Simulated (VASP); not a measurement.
# InP (F-43m) in VASP: a series of runs

The runs below take InP through single point, with r2SCAN.

Program: VASP 6.6.1. These are calculated values, not measurements. Logs are shortened: lines on timing, memory, paths and dates and some standing lists are left out, and cuts for length are marked.

## 1. The cell of the first run

It takes space group F-43m (No. 216, cubic). Conventional cell: a = 5.907 Å, b = 5.907 Å, c = 5.907 Å, α = 90.00°, β = 90.00°, γ = 90.00°. In (site symmetry -43m) has 4 P at 2.56 Å within 3.4 Å. P (site symmetry -43m) has 4 In at 2.56 Å within 3.4 Å.

## 2. Single point, r2SCAN

Contents of POSCAR:

```
InP
1.0
    0.0000000000      2.9535170636      2.9535170636
    2.9535170636      0.0000000000      2.9535170636
    2.9535170636      2.9535170636      0.0000000000
In P
1 1
Direct
    0.0000000000      0.0000000000      0.0000000000
    0.2500000000      0.2500000000      0.2500000000
```

Contents of INCAR.step1:

```
PREC = Accurate
ENCUT = 550
ISMEAR = 0
SIGMA = 0.01
LREAL = False
LASPH = True
NELM = 120
NBANDS = 16
GGA = PE
ALGO = Normal
EDIFF = 1E-5
LWAVE = True
LCHARG = False
GGA_COMPAT = False
```

Contents of INCAR.step2:

```
PREC = Accurate
ENCUT = 550
EDIFF = 1E-6
ISMEAR = 0
SIGMA = 0.01
LREAL = False
LASPH = True
NELM = 120
ALGO = Normal
ISIF = 2
LWAVE = False
LCHARG = False
METAGGA = R2SCAN
LMIXTAU = True
NBANDS = 16
ISTART = 1
GGA_COMPAT = False
```

Contents of KPOINTS:

```
regular mesh
0
Gamma
  8 8 8
```

Potentials or basis: VASP PAW PBE potentials, release 64 (In_d, P).

Run with:

```console
$ cat potpaw_PBE.64/In_d/POTCAR potpaw_PBE.64/P/POTCAR > POTCAR
$ cp INCAR.step1 INCAR
$ mpirun -np 1 vasp_std > vasp.out
$ cp INCAR.step2 INCAR
$ mpirun -np 1 vasp_std > vasp.out
```

OUTCAR:

```text
PREC = Accurate
   ENCUT = 550
   EDIFF = 1E-6
   ISMEAR = 0
   LREAL = False
   LASPH = True
   NELM = 120
   ISIF = 2
   METAGGA = R2SCAN
   ISTART = 1

 ion  position               nearest neighbor table
   1  0.000  0.000  0.000-   2 2.56   2 2.56   2 2.56   2 2.56
   2  0.250  0.250  0.250-   1 2.56   1 2.56   1 2.56   1 2.56

  LATTYP: Found a face centered cubic cell.
 ALAT       =     5.9070341272

  Lattice vectors:

 A1 = (   0.0000000000,   2.9535170636,   2.9535170636)
 A2 = (   2.9535170636,   0.0000000000,   2.9535170636)
 A3 = (   2.9535170636,   2.9535170636,   0.0000000000)

Analysis of symmetry for initial positions (statically):
=====================================================================
 Subroutine PRICEL returns:
 Original cell was already a primitive cell.

 Routine SETGRP: Setting up the symmetry group for a
 face centered cubic supercell.

 Subroutine GETGRP returns: Found 24 space group operations
 (whereof 24 operations were pure point group operations)
 out of a pool of 48 trial point group operations.

The static configuration has the point symmetry T_d .

Analysis of symmetry for dynamics (positions and initial velocities):
=====================================================================
 Subroutine PRICEL returns:
 Original cell was already a primitive cell.

 Routine SETGRP: Setting up the symmetry group for a
 face centered cubic supercell.

 Subroutine GETGRP returns: Found 24 space group operations
 (whereof 24 operations were pure point group operations)
 out of a pool of 48 trial point group operations.

The dynamic configuration has the point symmetry T_d .

 Subroutine INISYM returns: Found 24 space group operations
 (whereof 24 operations are pure point group operations),
 and found     1 'primitive' translations

----------------------------------------------------------------------------------------

                                     Primitive cell

  volume of cell :      51.5286

  direct lattice vectors                    reciprocal lattice vectors
     0.000000000  2.953517064  2.953517064    -0.169289694  0.169289694  0.169289694
     2.953517064  0.000000000  2.953517064     0.169289694 -0.169289694  0.169289694
     2.953517064  2.953517064  0.000000000     0.169289694  0.169289694 -0.169289694

  length of vectors
     4.176903888  4.176903888  4.176903888     0.293218351  0.293218351  0.293218351

  position of ions in fractional coordinates (direct lattice)
     0.000000000  0.000000000  0.000000000
     0.250000000  0.250000000  0.250000000

  ion indices of the primitive-cell ions
   primitive index   ion index
                 1           1
                 2           2

----------------------------------------------------------------------------------------

 KPOINTS: regular mesh

Automatic generation of k-mesh.
 Grid dimensions read from file:
 generate k-points for:    8    8    8

 Generating k-lattice:

  Cartesian coordinates                     Fractional coordinates (reciprocal lattice)
    -0.021161212  0.021161212  0.021161212     0.125000000  0.000000000  0.000000000
     0.021161212 -0.021161212  0.021161212     0.000000000  0.125000000  0.000000000
     0.021161212  0.021161212 -0.021161212     0.000000000  0.000000000  0.125000000

  Length of vectors
     0.036652294  0.036652294  0.036652294

  Shift w.r.t. Gamma in fractional coordinates (k-lattice)
     0.000000000  0.000000000  0.000000000

 Subroutine IBZKPT returns following result:
 ===========================================

 Found     29 irreducible k-points:

 Following reciprocal coordinates:
            Coordinates               Weight
  0.000000  0.000000  0.000000      1.000000
  0.125000  0.000000  0.000000      8.000000
  0.250000  0.000000  0.000000      8.000000
  0.375000  0.000000  0.000000      8.000000
  0.500000  0.000000  0.000000      4.000000
  0.125000  0.125000  0.000000      6.000000
[... 16 lines left out ...]
  0.500000  0.250000  0.125000     48.000000
 -0.375000  0.250000  0.125000     24.000000
 [... further k-points ...]
   k-points           NKPTS =     29   k-points in BZ     NKDIM =     29   number of bands    NBANDS=     16
   number of dos      NEDOS =    301   number of ions     NIONS =      2
   total plane-waves  NPLWV =  32768
   dimension x,y,z NGX =    32 NGY =   32 NGZ =   32
   dimension x,y,z NGXF=    64 NGYF=   64 NGZF=   64
   ions per type =               1   1
   NGX,Y,Z   is equivalent  to a cutoff of  12.74, 12.74, 12.74 a.u.
   NGXF,Y,Z  is equivalent  to a cutoff of  25.47, 25.47, 25.47 a.u.
 SYSTEM =  unknown system
   PREC   = accura    normal or accurate (medium, high low for compatibility)
   ISTART =      1    job   : 0-new  1-cont  2-samecut
   ICHARG =      0    charge: 1-file 2-atom 10-const
   ISPIN  =      1    spin polarized calculation?
   LNONCOLLINEAR =      F non collinear calculations
   LSORBIT =      F    spin-orbit coupling
   LASPH  =      T    aspherical Exc in radial PAW
   ENCUT  =  550.0 eV  40.42 Ry    6.36 a.u.   7.99  7.99  7.99*2*pi/ulx,y,z
   NELM   =    120;   NELMIN=  2; NELMDL=  0     # of ELM steps
   EDIFF  = 0.1E-05   stopping-criterion for ELM
   LREAL  =      F    real-space projection
   EDIFFG = 0.1E-04   stopping-criterion for IOM
   NSW    =      0    number of steps for IOM
   IBRION =     -1    ionic relax: 0-MD 1-quasi-New 2-CG
   NFREE  =      0    steps in history (QN), initial steepest desc. (CG)
   ISIF   =      2    stress and relaxation
   ISYM   =      2    0-nonsym 1-usesym 2-fastsym
   POTIM  = 0.5000    time-step for ionic-motion
   TEBEG  =    0.0;   TEEND  =   0.0 temperature during run
   PSTRESS=    0.0 pullay stress
   NELECT =      18.0000    total number of electrons
   NUPDOWN=      -1.0000    fix difference up-down
   EMIN   =  10.00;   EMAX   =-10.00  energy-range for DOS
   EFERMI =   0.00;   METHOD = LEGACY
   ISMEAR =     0;   SIGMA  =   0.01  broadening in eV -4-tet -1-fermi 0-gaus
   EFERMI_NEDOS =   21; number of points for ismear=-14 and -15
   IALGO  =     38    algorithm
   IMIX   =      4    mixing-type and parameters
     AMIX     =   0.40;   BMIX     =  1.00
     AMIX_MAG =   1.60;   BMIX_MAG =  1.00
  volume/ion in A,a.u.               =      25.76       173.87
  Fermi-wavevector in a.u.,A,eV,Ry     =   1.152965  2.178788 18.086614  1.329329
  Thomas-Fermi vector in A             =   2.289612
   LORBIT       =      0    0 simple, 1 ext, 2 COOP (PROOUT), +10 PAW based schemes
   METAGGA = R2SCAN    functional components
   LHFCALC =     F    Hartree Fock is set to
   AEXX    =    0.0000 exact exchange contribution
   IVDW    =     0    specifies the selected vdW correction
   LEPSILON=     F    determine dielectric tensor
   LRPA    =     F    only Hartree local field effects (RPA)
 non-spin polarized calculation
 Gauss-broadening in eV      SIGMA  =   0.01
  energy-cutoff  :      550.00
  volume of cell :       51.53
 maximum number of plane-waves:      1540
   NGX = 15   NGY = 15   NGZ = 15

 number of electron      18.0000009 magnetization

 Free energy of the ion-electron system (eV)
  ---------------------------------------------------
  ext. energy  EPLUGINS =         0.00000000
  ---------------------------------------------------
  free energy    TOTEN  =       -32.29770630 eV

  energy without entropy =      -32.29770630  energy(sigma->0) =      -32.29770630

 E-fermi :   4.8520     XC(G=0):  -9.7718

 val. band max:        4.7569099285   @ k =   0.0000   0.0000   0.0000
 cond. band min:       5.7885743759   @ k =   0.0000   0.0000   0.0000
 fundamental gap:      1.0316644474
 Fermi energy:         4.8520432524

 k-point     1 :       0.0000    0.0000    0.0000
  band No.  band energies     occupation
      1      -9.8552      2.00000
      2      -9.8552      2.00000
      3      -9.8552      2.00000
      4      -9.6885      2.00000
      5      -9.6885      2.00000
      6      -7.0801      2.00000
[... 8 lines left out ...]
     15      14.6416      0.00000
     16      14.6416      0.00000

 k-point     2 :       0.1250    0.0000    0.0000
  band No.  band energies     occupation
      1      -9.8749      2.00000
      2      -9.8477      2.00000
      3      -9.8477      2.00000
      4      -9.6883      2.00000
      5      -9.6883      2.00000
      6      -6.8985      2.00000
[... 8 lines left out ...]
     15      13.9997      0.00000
     16      14.5570      0.00000

 k-point     3 :       0.2500    0.0000    0.0000
  band No.  band energies     occupation
      1      -9.9197      2.00000
      2      -9.8316      2.00000
      3      -9.8316      2.00000
      4      -9.6860      2.00000
      5      -9.6860      2.00000
      6      -6.3941      2.00000
[... 8 lines left out ...]
     15      13.7807      0.00000
     16      14.3439      0.00000

 k-point     4 :       0.3750    0.0000    0.0000
  band No.  band energies     occupation
      1      -9.9614      2.00000
      2      -9.8187      2.00000
      3      -9.8187      2.00000
      4      -9.6800      2.00000
      5      -9.6800      2.00000
      6      -5.7269      2.00000
[... 8 lines left out ...]
     15      14.7562      0.00000
     16      14.7562      0.00000

 k-point     5 :       0.5000    0.0000    0.0000
  band No.  band energies     occupation
      1      -9.9779      2.00000
      2      -9.8145      2.00000
      3      -9.8145      2.00000
      4      -9.6763      2.00000
      5      -9.6763      2.00000
      6      -5.3532      2.00000
[... 8 lines left out ...]
     15      15.9347      0.00000
     16      15.9347      0.00000

 k-point     6 :       0.1250    0.1250    0.0000
  band No.  band energies     occupation
      1      -9.8891      2.00000
      2      -9.8406      2.00000
      3      -9.8405      2.00000
      4      -9.6942      2.00000
      5      -9.6834      2.00000
      6      -6.8386      2.00000
[... 8 lines left out ...]
     15      14.7937      0.00000
     16      14.9743      0.00000

 k-point     7 :       0.2500    0.1250    0.0000
  band No.  band energies     occupation
      1      -9.9256      2.00000
      2      -9.8267      2.00000
      3      -9.8236      2.00000
      4      -9.6982      2.00000
      5      -9.6785      2.00000
      6      -6.4415      2.00000
[... 8 lines left out ...]
     15      14.6856      0.00000
     16      15.6404      0.00000

 k-point     8 :       0.3750    0.1250    0.0000
  band No.  band energies     occupation
      1      -9.9623      2.00000
      2      -9.8155      2.00000
      3      -9.8092      2.00000
      4      -9.6952      2.00000
      5      -9.6739      2.00000
      6      -5.8138      2.00000
[... 8 lines left out ...]
     15      15.2482      0.00000
     16      15.3299      0.00000

 k-point     9 :       0.5000    0.1250    0.0000
  band No.  band energies     occupation
      1      -9.9824      2.00000
      2      -9.8102      2.00000
      3      -9.8042      2.00000
      4      -9.6862      2.00000
      5      -9.6743      2.00000
      6      -5.2852      2.00000
[... 8 lines left out ...]
     15      15.9326      0.00000
     16      15.9612      0.00000
[... 172 lines left out ...]
 k-point    19 :       0.5000    0.3750    0.0000
  band No.  band energies     occupation
      1     -10.0322      2.00000
      2      -9.7643      2.00000
      3      -9.7588      2.00000
      4      -9.7281      2.00000
      5      -9.6587      2.00000
      6      -4.8353      2.00000
[... 8 lines left out ...]
     15      16.1929      0.00000
     16      17.3066      0.00000

 k-point    20 :      -0.3750    0.3750    0.0000
  band No.  band energies     occupation
      1     -10.0189      2.00000
      2      -9.7795      2.00000
      3      -9.7654      2.00000
      4      -9.7144      2.00000
      5      -9.6681      2.00000
      6      -4.7158      2.00000
[... 8 lines left out ...]
     15      15.1332      0.00000
     16      18.2580      0.00000

 k-point    21 :       0.5000    0.5000    0.0000
  band No.  band energies     occupation
      1     -10.0456      2.00000
      2      -9.7509      2.00000
      3      -9.7509      2.00000
      4      -9.7371      2.00000
      5      -9.6538      2.00000
      6      -4.7020      2.00000
[... 8 lines left out ...]
     15      16.0751      0.00000
     16      17.1098      0.00000

 k-point    22 :       0.3750    0.2500    0.1250
  band No.  band energies     occupation
      1      -9.9594      2.00000
      2      -9.8120      2.00000
      3      -9.8058      2.00000
      4      -9.7029      2.00000
      5      -9.6737      2.00000
      6      -5.9766      2.00000
[... 8 lines left out ...]
     15      15.4480      0.00000
     16      16.9158      0.00000

 k-point    23 :       0.5000    0.2500    0.1250
  band No.  band energies     occupation
      1      -9.9846      2.00000
      2      -9.8052      2.00000
      3      -9.7910      2.00000
      4      -9.6995      2.00000
      5      -9.6735      2.00000
      6      -5.3688      2.00000
[... 8 lines left out ...]
     15      16.1237      0.00000
     16      16.6967      0.00000

 k-point    24 :      -0.3750    0.2500    0.1250
  band No.  band energies     occupation
      1      -9.9939      2.00000
      2      -9.8040      2.00000
      3      -9.7857      2.00000
      4      -9.6941      2.00000
      5      -9.6760      2.00000
      6      -5.0363      2.00000
[... 8 lines left out ...]
     15      15.9818      0.00000
     16      16.6377      0.00000

 [... further k-points ...]

------------------------ aborting loop because EDIFF is reached ----------------------------------------

  FORCE on cell =-STRESS in cart. coord.  units (eV):
  Direction    XX          YY          ZZ          XY          YZ          ZX
  --------------------------------------------------------------------------------------
  -------------------------------------------------------------------------------------
  Total       -0.0321541     -0.0321541     -0.0321541      0.0000000      0.0000000     -0.0000000
  in kB       -0.9997657     -0.9997657     -0.9997657      0.0000000      0.0000000     -0.0000000
  external PRESSURE =      -0.9997657 kB  Pullay stress =       0.0000000 kB

 VOLUME and BASIS-vectors are now :
 -----------------------------------------------------------------------------
  energy-cutoff  :      550.00
  volume of cell :       51.53
      direct lattice vectors                 reciprocal lattice vectors
     0.000000000  2.953517064  2.953517064    -0.169289694  0.169289694  0.169289694
     2.953517064  0.000000000  2.953517064     0.169289694 -0.169289694  0.169289694
     2.953517064  2.953517064  0.000000000     0.169289694  0.169289694 -0.169289694

 POSITION                                       TOTAL-FORCE (eV/Angst)
 -----------------------------------------------------------------------------------
      0.00000      0.00000      0.00000         0.000000      0.000000      0.000000
      1.47676      1.47676      1.47676        -0.000000     -0.000000     -0.000000
 -----------------------------------------------------------------------------------
    total drift:                               -0.000000     -0.000000     -0.000000

  FREE ENERGIE OF THE ION-ELECTRON SYSTEM (eV)
  ---------------------------------------------------
  free  energy   TOTEN  =       -32.2977062955 eV

  energy  without entropy=      -32.2977062955  energy(sigma->0) =      -32.29770630
```

Run time: 83 s. Hardware: 1 thread of Intel Xeon 8481C, shared host; peak memory 0.19 GiB.

Results:

| Item | Value |
| --- | --- |
| Free energy | -32.2977 eV |
| Pressure | -0.1 GPa |
| Band gap on the k mesh | 1.03 eV |

Levels at points of the mesh, in eV from the valence-band top:
| k point | band 6 | band 7 | band 8 | band 9 | band 10 | band 11 | band 12 | band 13 |
| --- | --- | --- | --- | --- | --- | --- | --- | --- |
| (0.00, 0.00, 0.00) | -11.84 | 0.00 | 0.00 | 0.00 | 1.03 | 4.44 | 4.44 | 4.44 |
| (0.50, 0.00, 0.00) | -10.11 | -5.75 | -0.97 | -0.97 | 1.80 | 5.16 | 5.16 | 7.50 |
| (0.50, 0.50, 0.00) | -9.46 | -5.77 | -2.33 | -2.33 | 2.04 | 2.55 | 9.73 | 10.15 |

Caveat: the PAW data sets were made with another functional, which shifts forces and pressure a little; spin-orbit coupling is left out, which moves the levels of the heavy elements.

[end of part 1 of 2]
